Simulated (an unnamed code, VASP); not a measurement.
# ClF5 in VASP and in the unnamed code

```xyz
6
Lattice="12.4000 0.0000 0.0000 0.0000 11.7000 0.0000 0.0000 0.0000 11.8000" Properties=species:S:1:pos:R:3 pbc="T T T"
Cl    6.2000    5.7997    5.9726
F     7.9080    5.8608    5.9112
F     4.4920    5.8608    5.9112
F     6.2000    7.0819    7.0929
F     6.2000    6.9253    4.7949
F     6.2000    4.6181    4.7071
```

Alike in both runs: task relaxation of the atoms; functional PBE; dispersion D3(BJ); k mesh 1 × 1 × 1; occupations gaussian, width 0.01 eV; no spin polarisation.

|  | VASP | unnamed code |
| --- | --- | --- |
| version | VASP 6.6.1 | unnamed code |
| potentials or method | VASP PAW PBE potentials, release 64 (Cl, F), cutoff 520 eV | scalar-relativistic, plane waves, PAW |
| valence electrons in the cell | 42 | 42 |

|  | VASP | unnamed code | unnamed code less VASP |
| --- | --- | --- | --- |
| gap on the k mesh at the Fermi level, each at its own relaxed structure (eV) | 3.62 | 3.67 | +0.052 |

Cost of the runs:

|  | VASP | unnamed code |
| --- | --- | --- |
| wall time | not given | 9 s |
| run on | 1 core | 2 threads |
| processor | Intel Xeon Platinum 8259CL (Skylake/Cascade Lake) | Intel Xeon Platinum 8581C (Emerald Rapids) |
| launch command | `mpirun -np 1 vasp_gam > vasp.out` | `dft run input.yaml --threads 2 --pin off --max-ram 5120MiB --backend cpu --events-out ev --progress --plain --runs-dir out` |

Each time is that of a single run on a shared host, so it is rough. The unnamed code's time covers its whole relaxation, of 4 steps. The unnamed code was a development build.
